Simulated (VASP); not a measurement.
Write the native input for VASP 6.6.1 that does the following.

| Item | Value |
| --- | --- |
| Task | single point |
| Functional | PBE |
| Potentials or basis | VASP PAW PBE potentials, release 64 (Ga_d, Ge_d, Se) |
| Cutoff | 520 eV |
| k mesh | 6 × 6 × 8 |
| Occupations | gaussian, width 0.1 eV |
| Spin | no spin polarisation |
| Dipole correction | no |
| k mesh for the DOS | 9 × 9 × 12 |
| Occupations for the DOS | tetrahedron |
| Further INCAR settings | ALGO = Normal; EDIFF = 1e-07; NBANDS = 38 |

Crystal: Ga2GeSe3.

```xyz
6
Lattice="5.3068 0.0000 0.0000 -2.6534 4.5958 0.0000 0.0000 0.0000 5.9583" Properties=species:S:1:pos:R:3 pbc="T T T"
Ga    2.6534    1.5319    0.0000
Ga    0.0000    3.0639    0.0000
Ge    0.0000    0.0000    0.0000
Se    1.3267    2.2979    2.9792
Se    2.6534    0.0000    2.9792
Se   -1.3267    2.2979    2.9792
```

One way to write it, as run:

POSCAR

```
Ga2GeSe3
1.0
    5.3067852409      0.0000000000      0.0000000000
   -2.6533926204      4.5958108310      0.0000000000
    0.0000000000      0.0000000000      5.9583386091
Ga Ge Se
2 1 3
Direct
    0.6666666667      0.3333333333      0.0000000000
    0.3333333333      0.6666666667      0.0000000000
    0.0000000000      0.0000000000      0.0000000000
    0.5000000000      0.5000000000      0.5000000000
    0.5000000000      0.0000000000      0.5000000000
    0.0000000000      0.5000000000      0.5000000000
```

INCAR.step1

```
ALGO = Normal
EDIFF = 1E-7
ENCUT = 520
GGA = PE
ISIF = 2
ISMEAR = 0
LASPH = T
LCHARG = T
LREAL = F
LWAVE = F
NBANDS = 38
NELM = 60
PREC = Accurate
SIGMA = 0.1
```

KPOINTS.step1

```
k-points
0
Gamma
  6 6 8
```

INCAR.step2

```
ALGO = Normal
EDIFF = 1E-7
ENCUT = 520
GGA = PE
ICHARG = 11
ISIF = 2
ISMEAR = -5
LASPH = T
LCHARG = F
LORBIT = 11
LREAL = F
LWAVE = F
NBANDS = 38
NEDOS = 2001
NELM = 60
PREC = Accurate
SIGMA = 0.1
```

KPOINTS.step2

```
k-points
0
Gamma
  9 9 12
```

Potentials or basis: VASP PAW PBE potentials, release 64 (Ga_d, Ge_d, Se).

The run is started by

```console
$ cat potpaw_PBE.64/Ga_d/POTCAR potpaw_PBE.64/Ge_d/POTCAR potpaw_PBE.64/Se/POTCAR > POTCAR
$ cp INCAR.step1 INCAR
$ cp KPOINTS.step1 KPOINTS
$ mpirun -np 1 vasp_std > vasp.out
$ cp INCAR.step2 INCAR
$ cp KPOINTS.step2 KPOINTS
$ mpirun -np 1 vasp_std > vasp.out
```

Results of the run:

* Valence electrons inside the program's atomic spheres: Ga 11.39; Ge 12.00; Se 3.76

Wall time 5.6 min on 1 thread of Intel(R) Xeon(R) Platinum 8124M CPU @ 3.00GHz (Skylake/Cascade Lake), with other jobs on the host, peak memory 0.55 GiB.
